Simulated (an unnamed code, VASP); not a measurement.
**Two plane-wave programs on ZnSe**

```xyz
12
Lattice="4.0530 0.0000 0.0000 0.0000 5.7318 0.0000 0.0000 0.0000 25.1324" Properties=species:S:1:pos:R:3 pbc="T T T"
Zn    2.0265    2.8659    7.5000
Zn    0.0000    0.0000    9.5265
Zn    2.0265    2.8659   11.5530
Zn    0.0000    0.0000   13.5795
Zn    2.0265    2.8659   15.6059
Zn    0.0000    0.0000   17.6324
Se    0.0000    4.2988    7.5000
Se    2.0265    1.4329    9.5265
Se    0.0000    4.2988   11.5530
Se    2.0265    1.4329   13.5795
Se    0.0000    4.2988   15.6059
Se    2.0265    1.4329   17.6324
```

Alike in both runs: task single point; functional PBE; k mesh 7 × 5 × 1; occupations gaussian, width 0.05 eV; no spin polarisation.

```csv
,VASP,unnamed code
version,VASP 6.6.1,unnamed code
potentials or method,"VASP PAW PBE potentials, release 64 (Zn, Se)","scalar-relativistic, plane waves, PAW"
plane-wave cutoff (eV),520,420
valence electrons in the cell,108,168
```

```tsv
	VASP	unnamed code	unnamed code less VASP
gap on the k mesh at the Fermi level (eV)	1.06	1.06	+0.007
least direct gap on the mesh (eV)	1.06	1.06	+0.007
rms of the force components (eV/Å)	0.436	0.436	+0.0001
```

With one functional, cell and mesh, what is left measures potentials, basis and numerics. VASP's potentials hold 108 valence electrons a cell and the unnamed code's 168, so a difference there can come from the potentials and not from the codes. The unnamed code's warnings: xc potential rough in thin density.

Run times:

|  | VASP | unnamed code |
| --- | --- | --- |
| wall time | not given | 37 s |
| run on | 2 cores (one MPI rank each) | 4 threads |
| processor | Intel Xeon Platinum 8259CL (Skylake/Cascade Lake) | Intel Xeon Platinum 8259CL (Skylake/Cascade Lake) |
| launch command | `mpirun -np 2 vasp_std > vasp.out` | `dft run input.yaml --threads 4 --pin off --max-ram 8192MiB --backend cpu --events-out ev --progress --plain --runs-dir out` |

Each time is that of a single run on a host shared with other jobs, which can slow it. A run may also have computed things that aren't shown. The unnamed code was a development build. These times show the scale of the cost.
